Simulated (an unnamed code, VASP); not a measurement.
# Ag in VASP and in the unnamed code

```
CELL_PARAMETERS angstrom
0.00000 2.04310 2.04310
2.08396 0.00000 2.04310
2.08396 2.04310 0.00000
ATOMIC_POSITIONS crystal
Ag 0.00000 0.00000 0.00000
```

Change from the starting cell: strain +0.0200 x Voigt [1, 0, 0, 0, 0, 0], atoms carried along.

Alike in both runs: task single point; functional PBE; k mesh 20 × 20 × 20; occupations gaussian, width 0.15 eV; no spin polarisation.

|  | VASP | unnamed code |
| --- | --- | --- |
| version | VASP 6.6.1 | unnamed code |
| potentials or method | VASP PAW PBE potentials, release 64 (Ag) | scalar-relativistic, plane waves, PAW |
| plane-wave cutoff (eV) | 520 | 420 |
| valence electrons in the cell | 11 | 19 |

|  | VASP | unnamed code | unnamed code less VASP |
| --- | --- | --- | --- |
| gap on the k mesh at the Fermi level (eV) | none | none | - |
| pressure (GPa) | 2.4 | 2.5 | +0.08 |
| traceless stress, the component that is largest in VASP (GPa) | -0.54 | -0.54 | -0.004 |

A gap of «none» marks a metal or a gap that the smearing closes. VASP's potentials hold 11 valence electrons a cell and the unnamed code's 19, so a difference there can come from the potentials and not from the codes.

Cost of the runs:

- unnamed code: 11 s of wall time on 1 thread of an Arm Neoverse V1, started by `dft run input.yaml --threads 1 --pin off --max-ram 2560MiB --backend cpu --events-out ev --progress --plain --runs-dir out`.

Each time is that of a single run on a host shared with other jobs, which can slow it. A run may also have computed things that aren't shown. The unnamed code was a development build. These times show the scale of the cost.
